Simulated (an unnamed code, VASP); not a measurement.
# One calculation of Rb3Sn, two programs

```
Rb Sn
1.0
     0.00000    4.65858    4.65858
     4.65858    0.00000    4.65858
     4.65858    4.65858    0.00000
Rb Sn
3 1
Direct
  0.25215 0.24785 0.25215
  0.75000 0.75000 0.75000
  0.50000 0.50000 0.50000
  0.00000 0.00000 0.00000
```

Alike in both runs: task single point; functional PBE; k mesh 5 × 5 × 5; no spin polarisation.

|  | VASP | unnamed code |
| --- | --- | --- |
| version | VASP 6.6.1 | unnamed code |
| potentials or method | VASP PAW PBE potentials, release 64 (Rb_sv, Sn_d), cutoff 520 eV | plane waves, PAW |
| occupations | gaussian, width 0.1 eV | gaussian |
| valence electrons in the cell | 41 | 41 |

```csv
,VASP,unnamed code,unnamed code less VASP
rms of the force components (eV/Å),0.007,0.007,0.0000
```

Atom by atom the forces differ by 0.000 eV/Å (rms over components).

Cost of the runs:

|  | VASP | unnamed code |
| --- | --- | --- |
| wall time | not given | 11 s |
| run on | 1 core | 1 thread |
| processor | Intel Xeon Platinum 8488C (Sapphire Rapids) | Arm Neoverse V1 |
| launch command | `mpirun -np 1 vasp_std > vasp.out` | not recorded |

Each time is that of a single run on a host shared with other jobs, which can slow it. A run may also have computed things that aren't shown. The unnamed code was a development build. These times show the scale of the cost.
